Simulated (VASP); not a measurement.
Wanted: the native input for a VASP 6.6.1 run.

* Task: single point
* Functional: PBEsol
* Potentials or basis: VASP PAW PBE potentials, release 64 (Rb_sv)
* Cutoff: 520 eV
* k mesh: 11 × 11 × 11
* Occupations: fermi-dirac, width 0.05 eV
* Spin: no spin polarisation
* Dipole correction: no
* Further INCAR settings: ALGO = Normal; EDIFF = 1e-06; NBANDS = 10

The structure of Rb lies in POSCAR:

```
Rb
1.0
   -2.4735515792      2.4735515792      2.4735515792
    2.4735515792     -2.4735515792      2.4735515792
    2.4735515792      2.4735515792     -2.4735515792
Rb
1
Direct
    0.0000000000      0.0000000000      0.0000000000
```

The input as run:

INCAR

```
PREC = Accurate
ENCUT = 520
EDIFF = 1E-6
ISMEAR = -1
SIGMA = 0.05
LREAL = F
LASPH = T
NELM = 60
ALGO = Normal
ISIF = 2
LWAVE = F
LCHARG = F
GGA = PS
NBANDS = 10
```

KPOINTS

```
Automatic mesh
0
Gamma
  11 11 11
```

Potentials or basis: VASP PAW PBE potentials, release 64 (Rb_sv).

The run is started by

```console
$ cat potpaw_PBE.64/Rb_sv/POTCAR > POTCAR
$ mpirun -np 1 vasp_std > vasp.out
```

Results of the run:

| Quantity | Value |
| --- | --- |
| Pressure | 2.0 GPa |
| Band gap on the k mesh | zero (an odd number of electrons rules out a gap without spin polarisation) |

Caveat: the PAW data sets were made with another functional, which shifts forces and pressure a little.

It took 9.4 s on 1 thread of Intel(R) Xeon(R) 6975P-C (Granite Rapids), with other jobs on the host, peak memory 0.18 GiB.
